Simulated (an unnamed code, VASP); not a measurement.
# Au: VASP beside the unnamed code

File INCAR:

```
SYSTEM = Au
ALGO     = Normal         ! electronic algorithm
EDIFF    = 1E-8           ! SCF threshold, eV
ENCUT    = 520            ! plane-wave cutoff, eV
GGA      = PE             ! functional
GGA_COMPAT= .False.      
ISIF     = 2              ! what is computed and relaxed
ISMEAR   = -1             ! smearing method
KPAR     = 4            
LASPH    = .True.         ! aspherical terms in the spheres
LCHARG   = .False.        ! write CHGCAR
LEFG     = .True.       
LMAXMIX  = 4              ! l up to which the mixer works
LORBIT   = 11             ! projections on sites
LORBMOM  = .True.       
LREAL    = .False.        ! projectors in reciprocal space
LSORBIT  = .True.         ! spin-orbit coupling
LWAVE    = .False.        ! write WAVECAR
MAGMOM   = 0 0 0 0 0 0    ! initial moments
NBANDS   = 34             ! bands
NELM     = 150            ! most SCF steps
PREC     = Accurate       ! precision mode
SIGMA    = 0.05           ! smearing width, eV
```

File KPOINTS:

```
k-points
0
Gamma
  18 18 10
  0 0 0
```

Contents of POSCAR:

```
Au
1.0
    2.9000000000      0.0000000000      0.0000000000
   -1.4500000000      2.5114736710      0.0000000000
    0.0000000000      0.0000000000      4.8800000000
Au
2
Direct
    0.3333333333      0.6666666667      0.7500000000
    0.6666666667      0.3333333333      0.2500000000
```

Input for the unnamed code:

```yaml
crystal:
  lattice:
    - [2.9, 0.0, 0.0]
    - [-1.45, 2.511473671, 0.0]
    - [0.0, 0.0, 4.88]
  atoms:
    - { symbol: Au, position: [0.3333333333, 0.6666666667, 0.75] }
    - { symbol: Au, position: [0.6666666667, 0.3333333333, 0.25] }
kpoints:
  mp_grid: { grid: [18, 18, 10] }
scf:
  occupations: { method: fermi_dirac, width: 0.05 }
hamiltonian:
  xc: pbe
  pseudopotentials: { kind: paw_fr }
output:
  forces: true
  stress: true
  populations: true
  efg: { quadrupole_moments_barn: { Au: 0.547 }, contact_densities: true }
magnetization:
  noncollinear: true
  spin_orbit: true
```

Alike in both runs: task electric field gradients; functional PBE; k mesh 18 × 18 × 10; occupations fermi-dirac, width 0.05 eV; non-collinear spin, spin-orbit coupling.

|  | VASP | unnamed code |
| --- | --- | --- |
| version | VASP 6.6.1 | unnamed code |
| potentials or method | VASP PAW PBE potentials, release 64 (Au) | plane-wave PAW |
| plane-wave cutoff (eV) | 520 | 420 |
| valence electrons in the cell | 22 | 38 |

|  | VASP | unnamed code | unnamed code less VASP |
| --- | --- | --- | --- |
| pressure (GPa) | 0.5 | 0.4 | -0.11 |
| traceless stress, the component that is largest in VASP (GPa) | -0.27 | -0.24 | +0.037 |
| size of Vzz on the site where it differs most (V/Å²) | 27.2 | 14.7 | -12.58 |

The functional is the same, so the differences come from potentials, cutoffs and numerics. VASP's potentials hold 22 valence electrons a cell and the unnamed code's 38, so a difference there can come from the potentials and not from the codes.

Run times:

- unnamed code: 78 s of wall time on 1 thread of an Arm Neoverse V1, started by `dft run input.yaml --threads 1 --pin off --max-ram 3072MiB --backend cpu --events-out ev --progress --plain --runs-dir out`.

Each run was timed once on a shared host, so it is rough. A run may also have computed things that aren't shown. The unnamed code was a development build.
